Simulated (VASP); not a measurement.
Input of a VASP 6.6.1 run:

Contents of INCAR:

```
SYSTEM = TaTeS
PREC = Accurate ; ENCUT = 400
EDIFF = 1E-6 ; ISMEAR = 0
SIGMA = 0.1 ; LREAL = .FALSE.
LASPH = .TRUE. ; NELM = 120
ALGO = Normal ; ISIF = 2
LWAVE = .FALSE. ; LCHARG = .FALSE.
LDIPOL = .TRUE. ; IDIPOL = 3
DIPOL = 0.5 0.5 0.500 ; GGA = PE
IVDW = 12 ; NBANDS = 18
GGA_COMPAT = .FALSE. ; NELMDL = -8
```

Contents of KPOINTS:

```
regular mesh
0
G
  6 6 1
  0 0 0
```

The input POSCAR:

```
TaTeS
1.0
    3.9479712000      0.0000000000      0.0000000000
   -1.9739856000      3.4190433526      0.0000000000
    0.0000000000      0.0000000000     32.0000000000
Ta S Te
1 1 1
Direct
    0.0000000000      0.0000000000      0.5000000000
    0.3333333333      0.6666666667      0.5523205538
    0.6666666667      0.3333333333      0.4476794462
```

Potentials or basis: VASP PAW PBE potentials, release 64 (Ta_pv, S, Te).

The run is started by

```sh
$ cat potpaw_PBE.64/Ta_pv/POTCAR potpaw_PBE.64/S/POTCAR potpaw_PBE.64/Te/POTCAR > POTCAR
$ mpirun -np 1 vasp_std > vasp.out
```

Task: Estimate the largest force.

Result: 2.966 eV/Å.

Task: Predict the band gap on the k mesh.

Result: Zero (an odd number of electrons rules out a gap without spin polarisation).

Task: Estimate the dispersion energy per atom.

Result: -0.254 eV.

Forces in eV/Å, atoms in the order of the input:
```
Ta   0.000  0.000  2.966
S    0.000  0.000 -2.966
Te   0.000  0.000  0.000
```

Caveat: spin-orbit coupling is left out, which moves the levels of the heavy elements; an odd number of electrons without spin polarisation forces a metal; a magnetic or distorted state may lie lower.

Time and hardware: the PBE+D3(BJ) single point behind this (3 atoms in its input) took 1.7 min of wall time on one MPI rank of Intel Xeon (Emerald Rapids). The host was shared with other jobs.
